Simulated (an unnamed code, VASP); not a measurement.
One calculation of HC20, two programs

The input INCAR:

```
PREC = Accurate
ENCUT = 520
EDIFF = 1E-6
ISMEAR = 0
SIGMA = 0.1
LREAL = Auto
LASPH = T
NELM = 60
ALGO = Normal
ISIF = 2
LWAVE = F
LCHARG = F
LDIPOL = T
IDIPOL = 3
DIPOL = 0.5 0.5 0.303
GGA = PE
IVDW = 12
NBANDS = 56
```

Contents of KPOINTS:

```
regular mesh
0
Gamma
  6 4 1
```

The input POSCAR:

```
HC20
1.0
    4.9292027291      0.0000000000      0.0000000000
    0.0000000000      6.8054113579      0.0000000000
    0.0000000000      0.0000000000     22.2346643469
C H
20 1
Direct
    0.3122885183      0.2500141188      0.1798992752
    0.8122885183      0.2500141188      0.1798992752
    0.0622635010      0.2500141188      0.2119095571
    0.5622635010      0.2500141188      0.2119095571
    0.1871989222      0.7499858812      0.2279080302
    0.6871989222      0.7499858812      0.2279080302
    0.4371739048      0.7499858812      0.2599183120
    0.9371739048      0.7499858812      0.2599183120
    0.0621093260      0.2500141188      0.2759167852
    0.5621093260      0.2500141188      0.2759167852
    0.3120409925      0.2500133946      0.3071026518
    0.8120409925      0.2500133946      0.3071026518
    0.4371093881      0.7499905632      0.3309339292
    0.9371093881      0.7499905632      0.3309339292
    0.1866551682      0.7499900467      0.3565506911
    0.6866551682      0.7499900467      0.3565506911
    0.3119519864      0.2500147752      0.3740490919
    0.8119519864      0.2500147752      0.3740490919
    0.0621664184      0.2500173699      0.4018349100
    0.5621664184      0.2500173699      0.4018349100
    0.4788330851      0.5833507033      0.5142719570
```

Input for the unnamed code:

```yaml
crystal:
  lattice:
    - [4.9292027291, 0.0, 0.0]
    - [0.0, 6.8054113579, 0.0]
    - [0.0, 0.0, 22.2346643469]
  atoms:
    - { symbol: C, position: [0.3122885183, 0.2500141188, 0.1798992752] }
    - { symbol: C, position: [0.8122885183, 0.2500141188, 0.1798992752] }
    - { symbol: C, position: [0.062263501, 0.2500141188, 0.2119095571] }
    - { symbol: C, position: [0.562263501, 0.2500141188, 0.2119095571] }
    - { symbol: C, position: [0.1871989222, 0.7499858812, 0.2279080302] }
    - { symbol: C, position: [0.6871989222, 0.7499858812, 0.2279080302] }
    - { symbol: C, position: [0.4371739048, 0.7499858812, 0.259918312] }
    - { symbol: C, position: [0.9371739048, 0.7499858812, 0.259918312] }
    - { symbol: C, position: [0.062109326, 0.2500141188, 0.2759167852] }
    - { symbol: C, position: [0.562109326, 0.2500141188, 0.2759167852] }
    - { symbol: C, position: [0.3120409925, 0.2500133946, 0.3071026518] }
    - { symbol: C, position: [0.8120409925, 0.2500133946, 0.3071026518] }
    - { symbol: C, position: [0.4371093881, 0.7499905632, 0.3309339292] }
    - { symbol: C, position: [0.9371093881, 0.7499905632, 0.3309339292] }
    - { symbol: C, position: [0.1866551682, 0.7499900467, 0.3565506911] }
    - { symbol: C, position: [0.6866551682, 0.7499900467, 0.3565506911] }
    - { symbol: C, position: [0.3119519864, 0.2500147752, 0.3740490919] }
    - { symbol: C, position: [0.8119519864, 0.2500147752, 0.3740490919] }
    - { symbol: C, position: [0.0621664184, 0.2500173699, 0.40183491] }
    - { symbol: C, position: [0.5621664184, 0.2500173699, 0.40183491] }
    - { symbol: H, position: [0.4788330851, 0.5833507033, 0.514271957] }
basis:
  ecutwfc: 420
kpoints:
  mp_grid: { grid: [6, 4, 1] }
hamiltonian:
  xc: pbe
  pseudopotentials: { kind: paw, paw: { folder: soft_1 } }
  dispersion: d3bj
scf:
  occupations: { method: gaussian, width: 0.1 }
output:
  forces: true
  eigenvalues: true
efield:
  axis: 3
  dipole_correction: true
  ramp_width: 0.04
```

Alike in both runs: task single point; functional PBE; dispersion D3(BJ); k mesh 6 × 4 × 1; occupations gaussian, width 0.1 eV; no spin polarisation.

```csv
,VASP,unnamed code
version,VASP 6.6.1,unnamed code
potentials or method,"VASP PAW PBE potentials, release 64 (C, H)","scalar-relativistic, plane waves, PAW"
plane-wave cutoff (eV),520,420
valence electrons in the cell,81,81
```

|  | VASP | unnamed code | unnamed code less VASP |
| --- | --- | --- | --- |
| gap on the k mesh at the Fermi level (eV) | none | none | - |
| rms of the force components (eV/Å) | 1.097 | 1.105 | +0.0075 |

Atom by atom the forces differ by 0.013 eV/Å (rms over components). A gap of «none» marks a metal or a gap that the smearing closes. The unnamed code's warnings: vacuum below fermi.

How long it took:

|  | unnamed code | VASP |
| --- | --- | --- |
| wall time | 56 s | not given |
| run on | 4 threads | 1 core |
| processor | Arm Neoverse N1 | AMD EPYC 9R45 (Zen 5) |
| launch command | `dft run input.yaml --threads 4 --pin off --max-ram 12288MiB --backend cpu --events-out ev --progress --plain --runs-dir out` | `mpirun -np 1 vasp_std > vasp.out` |

Each time is that of a single run on a shared host, so it is rough. A run may also have computed things that aren't shown. The unnamed code was a development build. These times show the scale of the cost.
